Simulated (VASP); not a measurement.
Wanted: the native input for a VASP 6.6.1 run.

| Property | Result |
| --- | --- |
| Task | single point |
| Functional | PBE-based screened hybrid with 15 % exact exchange |
| Potentials or basis | VASP PAW PBE potentials, release 64 (Zn, S) |
| Cutoff | 520 eV |
| k mesh | 4 × 4 × 4 |
| Occupations | gaussian, width 0.01 eV |
| Spin | no spin polarisation |
| Dipole correction | no |
| Grid for exact exchange (PRECFOCK) | Normal |
| Share of exact exchange | 0.15 |
| Further INCAR settings | ALGO = Normal; EDIFF = 1e-07; NBANDS = 16 |
| Screening parameter | 0.3 1/Å |

Crystal: ZnS.

```
Zn S
1.0
     0.00000    2.69410    2.69410
     2.69410    0.00000    2.69410
     2.69410    2.69410    0.00000
Zn S
1 1
Direct
  0.25000 0.25000 0.25000
  0.00000 0.00000 0.00000
```

One way to write it, as run:

POSCAR

```
ZnS
1.0
    0.0000000000      2.6940955541      2.6940955541
    2.6940955541      0.0000000000      2.6940955541
    2.6940955541      2.6940955541      0.0000000000
Zn S
1 1
Direct
    0.2500000000      0.2500000000      0.2500000000
    0.0000000000      0.0000000000      0.0000000000
```

INCAR.step1

```
SYSTEM = ZnS
  ALGO = Normal
  EDIFF = 1E-5
  ENCUT = 520
  GGA = PE
  ISIF = 2
  ISMEAR = 0
  LASPH = .True.
  LCHARG = .False.
  LREAL = .False.
  LWAVE = .True.
  NBANDS = 16
  NELM = 60
  PREC = Accurate
  SIGMA = 0.01
```

INCAR.step2

```
SYSTEM = ZnS
  AEXX = 0.15
  ALGO = Normal
  EDIFF = 1E-7
  ENCUT = 520
  GGA = PE
  HFSCREEN = 0.3
  ISIF = 2
  ISMEAR = 0
  ISTART = 1
  LASPH = .True.
  LCHARG = .False.
  LHFCALC = .True.
  LREAL = .False.
  LWAVE = .False.
  NBANDS = 16
  NELM = 60
  PREC = Accurate
  PRECFOCK = Normal
  SIGMA = 0.01
```

KPOINTS

```
k-points
0
Gamma
  4 4 4
  0 0 0
```

Potentials or basis: VASP PAW PBE potentials, release 64 (Zn, S).

The run is started by

```sh
$ cat potpaw_PBE.64/Zn/POTCAR potpaw_PBE.64/S/POTCAR > POTCAR
$ cp INCAR.step1 INCAR
$ mpirun -np 1 vasp_std > vasp.out
$ cp INCAR.step2 INCAR
$ mpirun -np 1 vasp_std > vasp.out
```

Results of the run:

| Quantity | Value |
| --- | --- |
| Pressure | 2.3 GPa |
| Band gap on the k mesh | 2.76 eV |

Caveat: the k points lie up to 0.50 Å⁻¹ apart; the PAW data sets were made with another functional, which shifts forces and pressure a little.

Run time: 10 min on 1 thread of AMD EPYC 7R13 Processor (Zen 3) (shared host), peak memory 0.23 GiB.
